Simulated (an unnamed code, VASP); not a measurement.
**One calculation of Li4SiN, two programs**

```
Li Si N
1.0
     0.00000    3.97009    3.97009
     3.97009    0.00000    3.97009
     3.97009    3.97009    0.00000
Li Si N
4 1 1
Cartesian
  4.9812 6.9291 4.9812
  6.9291 6.9291 6.9291
  6.9291 4.9812 4.9812
  4.9812 4.9812 6.9291
  1.9850 1.9850 1.9850
  0.0000 0.0000 0.0000
```

Alike in both runs: functional PBE; k mesh 8 × 8 × 8; occupations gaussian, width 0.1 eV; no spin polarisation.

The unnamed code relaxed the structure, and its values are those at the end. VASP's run is a single point on that final structure, the one shown.

```csv
,VASP,unnamed code
version,VASP 6.6.1,unnamed code
potentials or method,"VASP PAW PBE potentials, release 64 (Li_sv, Si, N)","scalar-relativistic, plane waves, PAW"
plane-wave cutoff (eV),520,420
valence electrons in the cell,21,21
```

```tsv
	VASP	unnamed code	unnamed code less VASP
gap on the k mesh at the Fermi level (eV)	none	none	-
rms of the force components (eV/Å)	0.028	0.000	-0.0281
```

A gap of «none» marks a metal or a gap that the smearing closes. With one functional, cell and mesh, what is left measures potentials, basis and numerics.

Noted on VASP's run: the cutoff is under 1.25 times that of the potentials, so the pressure is a little rough.

Run times:

- unnamed code: 17 s of wall time on 1 thread of an Intel Xeon 6975P-C (Granite Rapids), started by `dft run input.yaml --threads 1 --pin off --max-ram 2560MiB --backend cpu --events-out ev --progress --plain --runs-dir out`.

Each run was timed once on a host shared with other jobs, which can slow it. The unnamed code's time covers its whole relaxation, of 5 steps. The unnamed code was a development build.
